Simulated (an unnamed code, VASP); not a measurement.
CdGa in VASP and in the unnamed code

The input INCAR:

```
SYSTEM = CdGa
ALGO = Normal ; EDIFF = 1E-6
ENCUT = 520 ; GGA = PE
ISIF = 2 ; ISMEAR = 0
LASPH = .TRUE. ; LCHARG = .TRUE.
LELF = .TRUE. ; LREAL = .FALSE.
LVHAR = .TRUE. ; LWAVE = .FALSE.
NBANDS = 20 ; NELM = 60
PREC = Accurate ; SIGMA = 0.1
```

File KPOINTS:

```
k-points
0
G
  6 6 6
  0 0 0
```

File POSCAR:

```
CdGa
1.0
    0.0000000000      2.7606033588      2.7606033588
    2.7606033588      0.0000000000      2.7606033588
    2.7606033588      2.7606033588      0.0000000000
Cd Ga
1 1
Direct
    0.0000000000      0.0000000000      0.0000000000
    0.5000000000      0.5000000000      0.5000000000
```

Input for the unnamed code:

```yaml
crystal:
  lattice:
    - [0.0, 2.7606033588, 2.7606033588]
    - [2.7606033588, 0.0, 2.7606033588]
    - [2.7606033588, 2.7606033588, 0.0]
  atoms:
    - { symbol: Cd, position: [0.0, 0.0, 0.0] }
    - { symbol: Ga, position: [0.5, 0.5, 0.5] }
basis:
  ecutwfc: 420
kpoints:
  mp_grid: { grid: [6, 6, 6] }
hamiltonian:
  xc: pbe
scf:
  occupations: { method: gaussian, width: 0.1 }
  lower_state_search: "off"
output:
  forces: true
  stress: true
  eigenvalues: true
```

Alike in both runs: task single point; functional PBE; k mesh 6 × 6 × 6; occupations gaussian, width 0.1 eV; no spin polarisation.

|  | VASP | unnamed code |
| --- | --- | --- |
| version | VASP 6.6.1 | unnamed code |
| potentials or method | VASP PAW PBE potentials, release 64 (Cd, Ga_d) | scalar-relativistic, plane waves, PAW |
| plane-wave cutoff (eV) | 520 | 420 |
| valence electrons in the cell | 25 | 33 |

|  | VASP | unnamed code | unnamed code less VASP |
| --- | --- | --- | --- |
| gap on the k mesh at the Fermi level (eV) | none | none | - |
| pressure (GPa) | 6.2 | 5.9 | -0.26 |

A gap of «none» marks a metal or a gap that the smearing closes. VASP's potentials hold 25 valence electrons a cell and the unnamed code's 33, so a difference there can come from the potentials and not from the codes.

Run times:

- unnamed code: 2.6 s of wall time on 1 thread (processor not recorded), started by `dft run input.yaml --threads 1 --pin off --max-ram 2560MiB --backend cpu --events-out ev --progress --plain --runs-dir out`.

Each time is that of a single run on a host shared with other jobs, which can slow it. A run may also have computed things that aren't shown. The unnamed code was a development build.
